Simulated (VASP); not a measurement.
# C: single point with r2SCAN

The system is C.

```
C
1.0
     1.78340   -1.78340    0.00000
     1.78340    0.00000   -1.78340
     7.72819    6.83631    6.83631
C
12
Direct
  0.62151 0.62151 0.27087
  0.98263 0.98263 0.10420
  0.26040 0.26040 0.43753
  0.53816 0.53816 0.77087
  0.89928 0.89928 0.60420
  0.17705 0.17705 0.93753
  0.60068 0.60068 0.39587
  0.96179 0.96179 0.22920
  0.23956 0.23956 0.56253
  0.51733 0.51733 0.89587
  0.87844 0.87844 0.72920
  0.32291 0.32291 0.06253
```

This cell differs from its parent crystal: the part above a cut slid along it.

```
Program             : VASP 6.6.1
Task                : single point
Functional          : r2SCAN
Potentials or basis : VASP PAW PBE potentials, release 64 (C)
Cutoff              : 660 eV
k mesh              : 10 × 10 × 2
Occupations         : gaussian, width 0.05 eV
Spin                : no spin polarisation
```

- Pressure: -0.9 GPa
- Largest force: 5.058 eV/Å
- Band gap on the k mesh: 2.67 eV (least direct gap 4.83 eV)

Forces on the atoms (eV/Å):
```
C    0.002 -0.010 -0.010
C   -0.056  0.373  0.373
C    0.006 -0.006 -0.006
C    0.350 -0.404 -0.404
C    0.044 -0.034 -0.034
C    3.279 -2.724 -2.724
C   -0.044  0.034  0.034
C   -0.350  0.404  0.404
C   -0.006  0.006  0.006
C    0.056 -0.373 -0.373
C   -0.002  0.010  0.010
C   -3.279  2.724  2.724
```

Stress tensor (GPa, compression positive):
```
-30.74  -1.50  -1.50
 -1.50  14.06  16.75
 -1.50  16.75  14.06
```

Levels at points of the mesh, in eV from the valence-band top:
| k point | band 20 | band 21 | band 22 | band 23 | band 24 | band 25 | band 26 | band 27 | band 28 | band 29 |
| --- | --- | --- | --- | --- | --- | --- | --- | --- | --- | --- |
| (0.00, 0.00, 0.00) | -1.56 | -1.51 | -0.95 | -0.85 | 0.00 | 5.05 | 5.08 | 5.42 | 5.61 | 6.34 |
| (0.50, 0.00, 0.00) | -5.72 | -4.93 | -4.65 | -3.92 | -2.30 | 2.67 | 4.50 | 4.72 | 5.28 | 5.96 |
| (0.50, 0.50, 0.00) | -5.00 | -4.96 | -4.83 | -3.88 | -3.68 | 3.83 | 4.25 | 4.83 | 5.05 | 5.28 |
| (0.00, 0.00, 0.50) | -1.82 | -1.45 | -0.90 | -0.90 | -0.82 | 5.20 | 5.34 | 5.62 | 5.72 | 6.07 |
| (0.50, 0.00, 0.50) | -5.52 | -4.71 | -4.24 | -3.91 | -2.50 | 2.91 | 4.54 | 4.63 | 5.37 | 5.53 |
| (0.50, 0.50, 0.50) | -5.64 | -4.60 | -4.47 | -4.12 | -3.97 | 3.97 | 4.26 | 4.52 | 5.52 | 5.81 |

Run time: 25 min on 1 thread of Oxide Virtual Turin-like Processor, on a shared host, peak memory 0.29 GiB.

Caveat: the cell differs from its parent crystal (the part above a cut slid along it); the stress differs along the axes, from -31 to 14 GPa; the PAW data sets were made with another functional, which shifts forces and pressure a little. A k mesh can miss the band edges.
